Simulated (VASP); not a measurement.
# LiNbO3: single point with PBE

Crystal: LiNbO3.

```xyz
10
Lattice="2.4575 1.4189 5.1928 -2.4575 1.4189 5.1928 0.0000 -2.8377 5.1928" Properties=species:S:1:pos:R:3 pbc="T T T"
Li    0.0000    0.0000    3.8946
Li    0.0000    0.0000   11.6838
Nb    0.0000    0.0000    0.0000
Nb    0.0000    0.0000    7.7892
O    -0.4941   -1.4189    6.4910
O     1.4758    0.2816    6.4910
O    -0.9817    1.1373    6.4910
O     0.4941    1.4189    9.0874
O    -1.4758   -0.2816    9.0874
O     0.9817   -1.1373    9.0874
```

This cell differs from its parent crystal: atoms shifted along a free coordinate, c/a of the conventional cell at fixed volume 3.1695.

```yaml
Program: VASP 6.6.1
Task: single point
Functional: PBE
Potentials_or_basis: VASP PAW PBE potentials, release 64 (Li_sv, Nb_sv, O)
Cutoff: 520 eV
k_mesh: 6 × 6 × 6
Occupations: gaussian, width 0.05 eV
Spin: no spin polarisation
Dipole_correction: no
Further_INCAR_settings: ALGO = Normal; EDIFF = 1e-06; NBANDS = 45
```

```yaml
Largest_force: 0.867 eV/Å
Band_gap_on_the_k_mesh: 1.76 eV (least direct gap 1.91 eV)
```

Forces on the atoms (eV/Å):
```
Li   0.000  0.000  0.000
Li   0.000  0.000  0.000
Nb   0.000  0.000  0.000
Nb   0.000  0.000  0.000
O   -0.867  0.000  0.000
O    0.433 -0.751  0.000
O    0.433  0.751  0.000
O    0.867  0.000  0.000
O   -0.433  0.751  0.000
O   -0.433 -0.751  0.000
```

Levels at points of the mesh, in eV from the valence-band top:
```
           k point  band 31  band 32  band 33  band 34  band 35  band 36  band 37  band 38
(0.00, 0.00, 0.00)    -0.08    -0.08    -0.04    -0.04     1.86     1.86     2.51     4.37
(0.50, 0.00, 0.00)    -0.78    -0.78    -0.26    -0.26     3.42     3.42     3.59     3.59
(0.50, 0.50, 0.00)    -1.09    -1.03    -0.28    -0.16     1.76     3.35     3.64     3.81
(0.50, 0.50, 0.50)    -0.13    -0.13    -0.13    -0.13     3.81     3.81     3.81     3.81
```

Wall time 6.7 min on 1 thread of Oxide Virtual Turin-like Processor (shared host), peak memory 0.34 GiB.

 A k mesh can miss the band edges.
